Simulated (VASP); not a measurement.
Wanted: the native input for a VASP 6.6.1 run.

* Task: single point
* Functional: PBE
* Potentials or basis: VASP PAW PBE potentials, release 64 (Hg_sv_GW, O)
* Cutoff: 520 eV
* k mesh: 1 × 1 × 1
* Occupations: gaussian, width 0.01 eV
* Spin: no spin polarisation
* Dipole correction: no
* Further INCAR settings: ALGO = Normal; EDIFF = 1e-06; NBANDS = 62; NELMDL = -8

The structure of Hg4O4 lies in POSCAR:

```
HgO
1.0
   11.3900000000      0.0000000000      0.0000000000
    0.0000000000     11.3900000000      0.0000000000
    0.0000000000      0.0000000000     11.3900000000
Hg O
4 4
Direct
    0.5974600500      0.5974600500      0.5974600500
    0.5974600500      0.4023143100      0.4023143100
    0.4023143100      0.5974600500      0.4023143100
    0.4023143100      0.4023143100      0.5974600500
    0.6046909600      0.6046909600      0.3950834100
    0.6046909600      0.3950834100      0.6046909600
    0.3950834100      0.6046909600      0.6046909600
    0.3950834100      0.3950834100      0.3950834100
```

One way to write it, as run:

INCAR

```
SYSTEM = HgO
PREC     = Accurate       ! precision mode
ENCUT    = 520            ! plane-wave cutoff, eV
EDIFF    = 1E-6           ! SCF threshold, eV
ISMEAR   = 0              ! smearing method
SIGMA    = 0.01           ! smearing width, eV
LREAL    = .FALSE.        ! projectors in reciprocal space
LASPH    = .TRUE.         ! aspherical terms in the spheres
NELM     = 120            ! most SCF steps
ALGO     = Normal         ! electronic algorithm
ISIF     = 2              ! what is computed and relaxed
LWAVE    = .FALSE.        ! write WAVECAR
LCHARG   = .FALSE.        ! write CHGCAR
GGA      = PE             ! functional
NBANDS   = 62             ! bands
GGA_COMPAT= .FALSE.      
NELMDL   = -8
```

KPOINTS

```
Automatic mesh
0
G
  1 1 1
  0 0 0
```

Potentials or basis: VASP PAW PBE potentials, release 64 (Hg_sv_GW, O).

The run is started by

```console
$ cat potpaw_PBE.64/Hg_sv_GW/POTCAR potpaw_PBE.64/O/POTCAR > POTCAR
$ mpirun -np 1 vasp_gam > vasp.out
```

It gave:

```
Largest force                   : 0.183 eV/Å
Gap between the frontier levels : 0.66 eV
```

Caveat: spin-orbit coupling is left out, which moves the levels of the heavy elements.

Wall time 5.7 min on 1 thread of Intel(R) Xeon(R) Platinum 8488C (Sapphire Rapids), on a shared host, peak memory 1.1 GiB.
